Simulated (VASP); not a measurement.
**AlN: single point with PBE+D3(BJ)**

The system is AlN, a slab with vacuum.

```
Al N
1.0
     6.24217    0.00000    0.00000
    -3.12109    5.40588    0.00000
     0.00000    0.00000   18.95000
Al N
4 4
Direct
  0.16667 0.33333 0.21108
  0.16667 0.83333 0.21108
  0.66667 0.33333 0.21108
  0.66667 0.83333 0.21108
  0.33333 0.16667 0.21108
  0.33333 0.66667 0.21108
  0.83333 0.16667 0.21108
  0.83333 0.66667 0.21108
```

| Item | Value |
| --- | --- |
| Program | VASP 6.6.1 |
| Task | single point |
| Functional | PBE |
| Dispersion | D3(BJ) |
| Potentials or basis | VASP PAW PBE potentials, release 64 (Al, N) |
| Cutoff | 520 eV |
| k mesh | 6 × 6 × 1 |
| Occupations | gaussian, width 0.05 eV |
| Spin | no spin polarisation |

| Quantity | Value |
| --- | --- |
| Band gap on the k mesh | 2.92 eV |
| Dispersion energy per atom | -0.093 eV |

Levels at points of the mesh, in eV from the valence-band top:
```
           k point  band 12  band 13  band 14  band 15  band 16  band 17  band 18  band 19  band 20  band 21
(0.00, 0.00, 0.00)    -0.71    -0.71    -0.29    -0.29    -0.29     2.92     4.89     5.32     5.32     5.32
(0.50, 0.00, 0.00)    -1.46    -1.10    -1.10    -0.35    -0.35     4.53     4.53     5.69     5.69     5.88
```

Wall time 4.5 min on 1 thread of Intel(R) Xeon(R) Processor (Emerald Rapids), on a shared host, peak memory 0.72 GiB.
